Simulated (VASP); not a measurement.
**HfWS4: single point with PBE**

The system is HfWS4.

```
Hf W S
1.0
     6.34449    0.00000    0.00000
    -3.17224    5.49449    0.00000
     0.00000    0.00000    3.22755
Hf W S
1 1 4
Cartesian
  3.1722 1.8315 0.0000
  0.0000 0.0000 0.0000
  0.0000 3.6630 0.0000
  1.6462 4.6134 1.6138
  -1.6462 4.6134 1.6138
  0.0000 1.7622 1.6138
```

The cell was generated, and may not be a known phase.

```yaml
Program: VASP 6.6.1
Task: single point
Functional: PBE
Potentials_or_basis: VASP PAW PBE potentials, release 64 (Hf_pv, W_sv, S)
Cutoff: 520 eV
k_mesh: 6 × 6 × 12
Occupations: gaussian, width 0.1 eV
Spin: no spin polarisation
Dipole_correction: no
Further_INCAR_settings: ALGO = Normal; EDIFF = 1e-06; NBANDS = 33
```

| Property | Result |
| --- | --- |
| Pressure | -0.1 GPa |
| Largest force | 0.018 eV/Å |
| Band gap on the k mesh | zero (bands 24 and 25 overlap by 0.63 eV) |

Forces in eV/Å, atoms in the order of the input:
```
Hf   0.000  0.000  0.000
W    0.000  0.000  0.000
S    0.000  0.000  0.000
S   -0.016 -0.009  0.000
S    0.016 -0.009  0.000
S    0.000  0.018  0.000
```

Levels at points of the mesh, in eV from the Fermi level:
| k point | band 21 | band 22 | band 23 | band 24 | band 25 | band 26 | band 27 | band 28 |
| --- | --- | --- | --- | --- | --- | --- | --- | --- |
| (0.00, 0.00, 0.00) | -1.77 | -1.76 | -0.01 | -0.01 | 0.72 | 0.74 | 0.98 | 0.98 |
| (0.50, 0.00, 0.00) | -2.21 | -1.69 | -1.10 | -0.28 | 0.70 | 0.75 | 1.63 | 1.72 |
| (0.00, 0.00, 0.50) | -1.22 | -1.03 | -0.59 | -0.59 | 0.43 | 0.92 | 1.06 | 1.06 |
| (0.50, 0.00, 0.50) | -1.73 | -1.58 | -0.84 | -0.62 | -0.39 | 0.41 | 0.74 | 1.28 |

Run time: 3.2 min on 1 thread of Intel(R) Xeon(R) Platinum 8375C CPU @ 2.90GHz (Ice Lake), with other jobs on the host, peak memory 0.33 GiB.

Caveat: spin-orbit coupling is left out, which moves the levels of the heavy elements.
